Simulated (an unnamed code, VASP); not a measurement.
**Cu3Re in VASP and in the unnamed code**

File INCAR:

```
ALGO = Normal
EDIFF = 1E-7
EDIFFG = -0.04
ENCUT = 820
GGA = PE
GGA_COMPAT = F
IBRION = 2
ISIF = 3
ISMEAR = 0
LASPH = T
LCHARG = F
LREAL = F
LWAVE = F
NELM = 120
NELMIN = 4
NSW = 90
PREC = Accurate
SIGMA = 0.1
```

The input KPOINTS:

```
k-points
0
Gamma
  6 6 4
```

File POSCAR:

```
Cu3Re
1.0
    3.4816016800      0.0000000000      0.0000000000
    0.0000000000      3.4816016800      0.0000000000
    0.0000000000      0.0000000000      4.8650865200
Cu Re
3 1
Direct
    0.5000000000      0.5000000000      0.2441786800
    0.5000000000      0.5000000000      0.7558213200
    0.0000000000      0.0000000000      0.0000000000
    0.0000000000      0.0000000000      0.5000000000
```

Input for the unnamed code:

```yaml
crystal:
  lattice:
    - [3.48160168, 0.0, 0.0]
    - [0.0, 3.48160168, 0.0]
    - [0.0, 0.0, 4.86508652]
  atoms:
    - { symbol: Cu, position: [0.5, 0.5, 0.24417868] }
    - { symbol: Cu, position: [0.5, 0.5, 0.75582132] }
    - { symbol: Cu, position: [0.0, 0.0, 0.0] }
    - { symbol: Re, position: [0.0, 0.0, 0.5] }
basis:
  ecutwfc: 420
kpoints:
  mp_grid: { grid: [6, 6, 4] }
hamiltonian:
  xc: pbe
scf:
  occupations: { method: gaussian, width: 0.1 }
  lower_state_search: "off"
output:
  forces: true
  stress: true
  eigenvalues: true
relax:
  adjacent_minimum: "off"
  f_tol: 0.04
  max_steps: 70
  cell: { stress_tol: 0.4 }
```

Alike in both runs: task relaxation of cell and atoms; functional PBE; k mesh 6 × 6 × 4; occupations gaussian, width 0.1 eV; no spin polarisation.

```csv
,VASP,unnamed code
version,VASP 6.6.1,unnamed code
potentials or method,"VASP PAW PBE potentials, release 64 (Cu_sv_GW, Re_sv_GW)","scalar-relativistic, plane waves, PAW"
plane-wave cutoff (eV),820,420
valence electrons in the cell,72,72
```

The unnamed code gave:

```
gap on the k mesh at the Fermi level, each at its own relaxed structure (eV)  : none
relaxed volume (Å³/atom)                                                      : 12.71
relaxed length of the cell vector where the two differ most in proportion (Å) : 7.460
```

Q: Which values does VASP return?

A: gap on the k mesh at the Fermi level, each at its own relaxed structure (eV): none; relaxed volume (Å³/atom): 12.38; relaxed length of the cell vector where the two differ most in proportion (Å): 6.758.

A gap of «none» marks a metal or a gap that the smearing closes. One of these differences is far larger than is usual between the two programs; its cause wasn't traced.

Neither program's run includes spin-orbit coupling. Noted on VASP's run: the volume moved by over 15 %.

How long it took:

- unnamed code: 104 s of wall time on 1 thread of an Intel Xeon at 2.8 GHz (Skylake/Cascade Lake), started by `dft run input.yaml --threads 1 --pin off --max-ram 2560MiB --backend cpu --events-out ev --progress --plain --runs-dir out`.

Each time is that of a single run on a shared host, so it is rough. The unnamed code's time covers its whole relaxation, of 21 steps. The unnamed code was a development build. These times show the scale of the cost.
